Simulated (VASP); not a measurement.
# Bi (R-3m) in VASP: a series of runs

Runs on Bi. Level: PBE+D3(BJ). Tasks: single point, relaxation of cell and atoms.

Program: VASP 6.6.1. These are calculated values, not measurements. Logs are shortened: lines on timing, memory, paths and dates and some standing lists are left out, and cuts for length are marked.

### 1 The cell of the first run

Symmetry: R-3m, No. 166, trigonal system. The conventional cell has a = 4.533 Å, b = 4.533 Å, c = 11.659 Å, α = 90.00°, β = 90.00°, γ = 120.00°. Within 4.1 Å of Bi (site symmetry 3m) lie 6 Bi at 3.09 to 3.45 Å.

### 2 Single point, PBE+D3(BJ)

File INCAR:

```
  ALGO = Normal
  EDIFF = 1E-6
  ENCUT = 520
  GGA = PE
  ISIF = 2
  ISMEAR = 0
  IVDW = 12
  LASPH = T
  LCHARG = T
  LELF = T
  LREAL = F
  LVHAR = T
  LWAVE = F
  NBANDS = 22
  NELM = 100
  PREC = Accurate
  SIGMA = 0.1
```

File KPOINTS:

```
k-points
0
Gamma
  12 12 12
```

File POSCAR:

```
Bi
1.0
    2.2665920836      1.3086175496      3.8863021796
   -2.2665920836      1.3086175496      3.8863021796
    0.0000000000     -2.6172350993      3.8863021796
Bi
2
Direct
    0.2370960676      0.2370960676      0.2370960676
    0.7629039324      0.7629039324      0.7629039324
```

Potentials or basis: VASP PAW PBE potentials, release 64 (Bi_d).

Command:

```console
cat potpaw_PBE.64/Bi_d/POTCAR > POTCAR
mpirun -np 1 vasp_std > vasp.out
```

OUTCAR:

```text
EDIFF = 1E-6
   ENCUT = 520
   GGA = PE
   ISIF = 2
   ISMEAR = 0
   IVDW = 12
   LASPH = T
   LREAL = F
   NELM = 100
   PREC = Accurate
 IVDW          = 12

 ion  position               nearest neighbor table
   1  0.237  0.237  0.237-   2 3.09   2 3.09   2 3.09   2 3.45   2 3.45   2 3.45
   2  0.763  0.763  0.763-   1 3.09   1 3.09   1 3.09   1 3.45   1 3.45   1 3.45

  LATTYP: Found a trigonal (rhomboedric) cell.
 ALAT       =     4.6854310576
 COS(alpha) =     0.5319657589

  Lattice vectors:

 A1 = (   2.2665920836,   1.3086175496,   3.8863021796)
 A2 = (  -2.2665920836,   1.3086175496,   3.8863021796)
 A3 = (   0.0000000000,  -2.6172350993,   3.8863021796)

Analysis of symmetry for initial positions (statically):
=====================================================================
 Subroutine PRICEL returns:
 Original cell was already a primitive cell.

 Routine SETGRP: Setting up the symmetry group for a
 trigonal (rhombohedral) supercell.

 Subroutine GETGRP returns: Found 12 space group operations
 (whereof 12 operations were pure point group operations)
 out of a pool of 12 trial point group operations.

The static configuration has the point symmetry D_3d.

Analysis of symmetry for dynamics (positions and initial velocities):
=====================================================================
 Subroutine PRICEL returns:
 Original cell was already a primitive cell.

 Routine SETGRP: Setting up the symmetry group for a
 trigonal (rhombohedral) supercell.

 Subroutine GETGRP returns: Found 12 space group operations
 (whereof 12 operations were pure point group operations)
 out of a pool of 12 trial point group operations.

The dynamic configuration has the point symmetry D_3d.

 Subroutine INISYM returns: Found 12 space group operations
 (whereof 12 operations are pure point group operations),
 and found     1 'primitive' translations

----------------------------------------------------------------------------------------

                                     Primitive cell

  volume of cell :      69.1630

  direct lattice vectors                    reciprocal lattice vectors
     2.266592084  1.308617550  3.886302180     0.220595494  0.127360868  0.085771337
    -2.266592084  1.308617550  3.886302180    -0.220595494  0.127360868  0.085771337
     0.000000000 -2.617235099  3.886302180     0.000000000 -0.254721735  0.085771337

  length of vectors
     4.685431058  4.685431058  4.685431058     0.268774784  0.268774784  0.268774784

  position of ions in fractional coordinates (direct lattice)
     0.237096068  0.237096068  0.237096068
     0.762903932  0.762903932  0.762903932

  ion indices of the primitive-cell ions
   primitive index   ion index
                 1           1
                 2           2

----------------------------------------------------------------------------------------

 KPOINTS: k-points

Automatic generation of k-mesh.
 Grid dimensions read from file:
 generate k-points for:   12   12   12

 Generating k-lattice:

  Cartesian coordinates                     Fractional coordinates (reciprocal lattice)
     0.018382958  0.010613406  0.007147611     0.083333333 -0.000000000  0.000000000
    -0.018382958  0.010613406  0.007147611    -0.000000000  0.083333333  0.000000000
     0.000000000 -0.021226811  0.007147611     0.000000000  0.000000000  0.083333333

  Length of vectors
     0.022397899  0.022397899  0.022397899

  Shift w.r.t. Gamma in fractional coordinates (k-lattice)
     0.000000000  0.000000000  0.000000000

 Subroutine IBZKPT returns following result:
 ===========================================

 Found    189 irreducible k-points:

 Following reciprocal coordinates:
            Coordinates               Weight
  0.000000  0.000000  0.000000      1.000000
  0.083333 -0.000000  0.000000      6.000000
  0.166667 -0.000000  0.000000      6.000000
  0.250000 -0.000000  0.000000      6.000000
  0.333333 -0.000000  0.000000      6.000000
  0.416667 -0.000000  0.000000      6.000000
[... 16 lines left out ...]
  0.500000  0.166667  0.000000     12.000000
 -0.416667  0.166667 -0.000000     12.000000
 [... further k-points ...]
   k-points           NKPTS =    189   k-points in BZ     NKDIM =    189   number of bands    NBANDS=     22
   number of dos      NEDOS =    301   number of ions     NIONS =      2
   total plane-waves  NPLWV =  46656
   dimension x,y,z NGX =    36 NGY =   36 NGZ =   36
   dimension x,y,z NGXF=    72 NGYF=   72 NGZF=   72
   ions per type =               2
   NGX,Y,Z   is equivalent  to a cutoff of  12.77, 12.77, 12.77 a.u.
   NGXF,Y,Z  is equivalent  to a cutoff of  25.55, 25.55, 25.55 a.u.
 SYSTEM =  unknown system
   PREC   = accura    normal or accurate (medium, high low for compatibility)
   ISTART =      0    job   : 0-new  1-cont  2-samecut
   ICHARG =      2    charge: 1-file 2-atom 10-const
   ISPIN  =      1    spin polarized calculation?
   LNONCOLLINEAR =      F non collinear calculations
   LSORBIT =      F    spin-orbit coupling
   LASPH  =      T    aspherical Exc in radial PAW
   ENCUT  =  520.0 eV  38.22 Ry    6.18 a.u.   8.71  8.71  8.71*2*pi/ulx,y,z
   NELM   =    100;   NELMIN=  2; NELMDL= -5     # of ELM steps
   EDIFF  = 0.1E-05   stopping-criterion for ELM
   LREAL  =      F    real-space projection
   EDIFFG = 0.1E-04   stopping-criterion for IOM
   NSW    =      0    number of steps for IOM
   IBRION =     -1    ionic relax: 0-MD 1-quasi-New 2-CG
   NFREE  =      0    steps in history (QN), initial steepest desc. (CG)
   ISIF   =      2    stress and relaxation
   ISYM   =      2    0-nonsym 1-usesym 2-fastsym
   POTIM  = 0.5000    time-step for ionic-motion
   TEBEG  =    0.0;   TEEND  =   0.0 temperature during run
   PSTRESS=    0.0 pullay stress
   NELECT =      30.0000    total number of electrons
   NUPDOWN=      -1.0000    fix difference up-down
   EMIN   =  10.00;   EMAX   =-10.00  energy-range for DOS
   EFERMI =   0.00;   METHOD = LEGACY
   ISMEAR =     0;   SIGMA  =   0.10  broadening in eV -4-tet -1-fermi 0-gaus
   EFERMI_NEDOS =   21; number of points for ismear=-14 and -15
   IALGO  =     38    algorithm
   IMIX   =      4    mixing-type and parameters
     AMIX     =   0.40;   BMIX     =  1.00
     AMIX_MAG =   1.60;   BMIX_MAG =  1.00
  volume/ion in A,a.u.               =      34.58       233.37
  Fermi-wavevector in a.u.,A,eV,Ry     =   1.239245  2.341834 20.894860  1.535729
  Thomas-Fermi vector in A             =   2.373737
   LORBIT       =      0    0 simple, 1 ext, 2 COOP (PROOUT), +10 PAW based schemes
   GGA     = PE    functional components
   LHFCALC =     F    Hartree Fock is set to
   AEXX    =    0.0000 exact exchange contribution
   IVDW    =    12    specifies the selected vdW correction
   LEPSILON=     F    determine dielectric tensor
   LRPA    =     F    only Hartree local field effects (RPA)
 non-spin polarized calculation
 Gauss-broadening in eV      SIGMA  =   0.10
  energy-cutoff  :      520.00
  volume of cell :       69.16
 maximum number of plane-waves:      1889
   NGX = 17   NGY = 17   NGZ = 17

 number of electron      30.0000001 magnetization

 Free energy of the ion-electron system (eV)
  ---------------------------------------------------
  ext. energy  EPLUGINS =         0.00000000
  ---------------------------------------------------
  free energy    TOTEN  =        -7.74614067 eV

  energy without entropy =       -7.74497196  energy(sigma->0) =       -7.74555632

 E-fermi :   6.5229     XC(G=0):  -9.6230

 val. band max:        6.5112411051   @ k =   0.4167   0.0833   0.0833
 cond. band min:       6.6129023722   @ k =   0.4167  -0.0000   0.0000
 fundamental gap:      0.1016612671
 Fermi energy:         6.5228844262

 k-point     1 :       0.0000    0.0000    0.0000
  band No.  band energies     occupation
      1     -16.4177      2.00000
      2     -16.4177      2.00000
      3     -16.2647      2.00000
      4     -16.2647      2.00000
      5     -16.2548      2.00000
      6     -16.0776      2.00000
[... 14 lines left out ...]
     21      12.2187      0.00000
     22      12.7548      0.00000

 k-point     2 :       0.0833   -0.0000    0.0000
  band No.  band energies     occupation
      1     -16.4118      2.00000
      2     -16.4109      2.00000
      3     -16.2621      2.00000
      4     -16.2609      2.00000
      5     -16.2513      2.00000
      6     -16.0807      2.00000
[... 14 lines left out ...]
     21      12.3000      0.00000
     22      13.3306      0.00000

 k-point     3 :       0.1667   -0.0000    0.0000
  band No.  band energies     occupation
      1     -16.3947      2.00000
      2     -16.3908      2.00000
      3     -16.2550      2.00000
      4     -16.2497      2.00000
      5     -16.2408      2.00000
      6     -16.0906      2.00000
[... 14 lines left out ...]
     21      12.6170      0.00000
     22      14.5686      0.00000

 k-point     4 :       0.2500   -0.0000    0.0000
  band No.  band energies     occupation
      1     -16.3685      2.00000
      2     -16.3589      2.00000
      3     -16.2448      2.00000
      4     -16.2324      2.00000
      5     -16.2236      2.00000
      6     -16.1080      2.00000
[... 14 lines left out ...]
     21      13.2036      0.00000
     22      16.0260      0.00000

 k-point     5 :       0.3333   -0.0000    0.0000
  band No.  band energies     occupation
      1     -16.3373      2.00000
      2     -16.3177      2.00000
      3     -16.2333      2.00000
      4     -16.2106      2.00000
      5     -16.2013      2.00000
      6     -16.1328      2.00000
[... 417 lines left out ...]
 k-point    22 :       0.4167    0.1667    0.0000
  band No.  band energies     occupation
      1     -16.3601      2.00000
      2     -16.2695      2.00000
      3     -16.2355      2.00000
      4     -16.2117      2.00000
      5     -16.1781      2.00000
      6     -16.1534      2.00000
[... 14 lines left out ...]
     21      15.5808      0.00000
     22      15.9206      0.00000

 k-point    23 :       0.5000    0.1667    0.0000
  band No.  band energies     occupation
      1     -16.3337      2.00000
      2     -16.2514      2.00000
      3     -16.2139      2.00000
      4     -16.2073      2.00000
      5     -16.1758      2.00000
      6     -16.1573      2.00000
[... 14 lines left out ...]
     21      15.6281      0.00000
     22      15.8969      0.00000

 k-point    24 :      -0.4167    0.1667   -0.0000
  band No.  band energies     occupation
      1     -16.3285      2.00000
      2     -16.2325      2.00000
      3     -16.2165      2.00000
      4     -16.1994      2.00000
      5     -16.1790      2.00000
      6     -16.1640      2.00000
[... 14 lines left out ...]
     21      14.5414      0.00000
     22      16.7132      0.00000

 [... further k-points ...]

------------------------ aborting loop because EDIFF is reached ----------------------------------------

 Edisp (eV)   -0.92349

 E8    (eV) :    -0.4588

  FORCE on cell =-STRESS in cart. coord.  units (eV):
  Direction    XX          YY          ZZ          XY          YZ          ZX
  --------------------------------------------------------------------------------------
  -------------------------------------------------------------------------------------
  Total      -0.02523    -0.02523    -0.02831     0.00000     0.00000     0.00000
  in kB      -0.58457    -0.58457    -0.65580     0.00000     0.00000     0.00000
  external pressure =       -0.61 kB  Pullay stress =        0.00 kB

 VOLUME and BASIS-vectors are now :
 -----------------------------------------------------------------------------
  energy-cutoff  :      520.00
  volume of cell :       69.16
      direct lattice vectors                 reciprocal lattice vectors
     2.266592084  1.308617550  3.886302180     0.220595494  0.127360868  0.085771337
    -2.266592084  1.308617550  3.886302180    -0.220595494  0.127360868  0.085771337
     0.000000000 -2.617235099  3.886302180     0.000000000 -0.254721735  0.085771337

 POSITION                                       TOTAL-FORCE (eV/Angst)
 -----------------------------------------------------------------------------------
      0.00000     -0.00000      2.76428         0.000000     -0.000000      0.005792
      0.00000     -0.00000      8.89463         0.000000      0.000000     -0.005792
 -----------------------------------------------------------------------------------
    total drift:                               -0.000000     -0.000000      0.000000

  FREE ENERGIE OF THE ION-ELECTRON SYSTEM (eV)
  ---------------------------------------------------
  free  energy   TOTEN  =        -8.6696317893 eV

  energy  without entropy=       -8.6684630801  energy(sigma->0) =       -8.66904743
```

Wall time 1.8 min (1 thread of Intel Xeon Platinum 8488C (Sapphire Rapids), shared host); peak memory 0.37 GiB.

What came out:

```
Free energy                : -8.6696 eV
Pressure                   : -0.1 GPa
Largest force              : 0.006 eV/Å
Band gap on the k mesh     : zero (bands 15 and 16 overlap by 0.19 eV)
Dispersion energy per atom : -0.462 eV
```

Forces on the atoms (eV/Å):
```
Bi   0.000  0.000  0.006
Bi   0.000  0.000 -0.006
```

Levels at points of the mesh, in eV from the Fermi level:
| k point | band 11 | band 12 | band 13 | band 14 | band 15 | band 16 | band 17 | band 18 | band 19 | band 20 |
| --- | --- | --- | --- | --- | --- | --- | --- | --- | --- | --- |
| (0.00, 0.00, 0.00) | -13.15 | -7.41 | -1.50 | -1.23 | -1.23 | 2.75 | 3.05 | 3.05 | 5.52 | 5.70 |
| (0.50, 0.00, 0.00) | -11.14 | -10.62 | -1.13 | -1.00 | -0.26 | -0.25 | 0.38 | 0.79 | 7.73 | 8.52 |
| (0.50, 0.50, 0.00) | -11.27 | -9.41 | -4.82 | -3.10 | -2.97 | 2.47 | 5.02 | 5.37 | 6.94 | 9.66 |
| (0.50, 0.50, 0.50) | -11.72 | -10.14 | -0.81 | -0.52 | -0.52 | 0.52 | 0.52 | 0.57 | 7.29 | 9.00 |

Caveat: spin-orbit coupling is left out, which moves the levels of the heavy elements.

### 3 Relaxation of cell and atoms, PBE+D3(BJ)

This run uses another cell than the first one, of 34.87 Å³/atom.

File INCAR:

```
PREC = Accurate ; ENCUT = 600
EDIFF = 1E-7 ; ISMEAR = 0
SIGMA = 0.1 ; LREAL = False
LASPH = True ; NELM = 80
ALGO = Normal ; ISIF = 3
LWAVE = False ; LCHARG = False
GGA = PE ; IVDW = 12
IBRION = 2 ; NSW = 100
EDIFFG = -0.005
```

File KPOINTS:

```
Automatic mesh
0
Gamma
  12 12 12
```

File POSCAR:

```
Bi
1.0
    2.2636646360      1.3069273869      3.9284265027
   -2.2636646360      1.3069273869      3.9284265027
    0.0000000000     -2.6138547739      3.9284265027
Bi
2
Direct
    0.2353056440      0.2353056440      0.2353056440
    0.7646943560      0.7646943560      0.7646943560
```

Potentials or basis: VASP PAW PBE potentials, release 64 (Bi_d).

Command:

```console
cat potpaw_PBE.64/Bi_d/POTCAR > POTCAR
mpirun -np 1 vasp_std > vasp.out
```

Wall time 24 min (1 thread of Intel Xeon Platinum 8488C (Sapphire Rapids), shared host); peak memory 0.44 GiB.

It converged, with:

```
Free energy                           : -8.6698 eV
Relaxed volume                        : 34.58 Å³/atom
Relaxed cell                          : a = 4.684 Å, b = 4.684 Å, c = 4.684 Å, α = 57.89°, β = 57.89°, γ = 57.89°
Space group after relaxing (to 0.1 Å) : R-3m (No. 166)
Energy gained by relaxing             : 1.4 meV/atom
Ionic steps                           : 11
Pressure after relaxing               : 0.0 GPa
Band gap on the k mesh                : zero (bands 15 and 16 overlap by 0.20 eV)
Dispersion energy per atom            : -0.462 eV
```

Step by step:
| step | energy change (eV) | largest force (eV/Å) | pressure (GPa) | volume (Å³) |
| --- | --- | --- | --- | --- |
| 1 | 0.0000 | 0.1224 | 0.03 | 69.73 |
| 2 | -0.0011 | 0.0704 | -0.14 | 69.81 |
| 3 | -0.0016 | 0.0076 | -0.36 | 69.90 |
| 4 | -0.0023 | 0.0007 | -0.20 | 69.58 |
| 5 | -0.0026 | 0.0066 | -0.03 | 69.25 |
| 6 | -0.0026 | 0.0086 | 0.01 | 69.16 |
| 7 | -0.0027 | 0.0051 | 0.01 | 69.15 |
| 8 | -0.0028 | 0.0035 | 0.02 | 69.12 |
| 9 | -0.0028 | 0.0062 | 0.02 | 69.11 |
| 10 | -0.0028 | 0.0067 | 0.02 | 69.10 |
| 11 | -0.0028 | 0.0014 | -0.02 | 69.15 |

Final structure:
```
Bi
1.0
     2.26700    1.30885    3.88435
    -2.26700    1.30885    3.88435
     0.00000   -2.61771    3.88435
Bi
2
Direct
  0.23717 0.23717 0.23717
  0.76283 0.76283 0.76283
```

Levels at points of the mesh, in eV from the Fermi level:
```
           k point  band 11  band 12  band 13  band 14  band 15  band 16  band 17  band 18  band 19
(0.00, 0.00, 0.00)   -13.15    -7.41    -1.50    -1.24    -1.24     2.76     3.05     3.05     5.52
(0.50, 0.00, 0.00)   -11.14   -10.62    -1.13    -1.00    -0.26    -0.25     0.38     0.78     7.73
(0.50, 0.50, 0.00)   -11.27    -9.41    -4.83    -3.10    -2.97     2.48     5.02     5.37     6.94
(0.50, 0.50, 0.50)   -11.72   -10.14    -0.80    -0.52    -0.52     0.52     0.52     0.56     7.30
```

Caveat: spin-orbit coupling is left out, which moves the levels of the heavy elements.

The gap in the log of VASP goes by the Fermi energy; the results here count the filled bands.